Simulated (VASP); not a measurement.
Set up this calculation in VASP 6.6.1, as the native input.

| Quantity | Value |
| --- | --- |
| Task | single point |
| Functional | PBE |
| Potentials or basis | VASP PAW PBE potentials, release 64 (B, P) |
| Cutoff | 520 eV |
| k mesh | 10 × 10 × 10 |
| Occupations | fermi-dirac, width 0.02 eV |
| Spin | no spin polarisation |
| Dipole correction | no |
| Further INCAR settings | ALGO = Normal; EDIFF = 1e-06; NBANDS = 11 |

The structure of BP lies in POSCAR:

```
BP
1.0
   -0.0874149946      2.2943164735      2.2943164735
    2.2943164735     -0.0874149946      2.2943164735
    2.2943164735      2.2943164735     -0.0874149946
B P
1 1
Direct
   -0.0011357200     -0.0011357200     -0.0011357200
    0.2511357200      0.2511357200      0.2511357200
```

This cell differs from its parent crystal: epitaxial 111 strain +5.0%.

The input as run:

INCAR

```
SYSTEM = BP
PREC = Accurate ; ENCUT = 520
EDIFF = 1E-6 ; ISMEAR = -1
SIGMA = 0.02 ; LREAL = .False.
LASPH = .True. ; NELM = 100
ALGO = Normal ; ISIF = 2
LWAVE = .False. ; LCHARG = .False.
GGA = PE ; NBANDS = 11
```

KPOINTS

```
regular mesh
0
Gamma
  10 10 10
  0 0 0
```

Potentials or basis: VASP PAW PBE potentials, release 64 (B, P).

Launch:

```bash
$ cat potpaw_PBE.64/B/POTCAR potpaw_PBE.64/P/POTCAR > POTCAR
$ mpirun -np 1 vasp_std > vasp.out
```

It gave:

```json
{
 "Pressure": "-11.1 GPa",
 "Largest force": "0.039 eV/Å",
 "Band gap on the k mesh": "1.08 eV (least direct gap 2.83 eV)"
}
```

Caveat: the cell differs from its parent crystal (epitaxial 111 strain +5.0%); the cell stands under tension.

Wall time 7.4 s on 1 thread of Intel(R) Xeon(R) 6975P-C (Granite Rapids), on a shared host, peak memory 0.15 GiB.
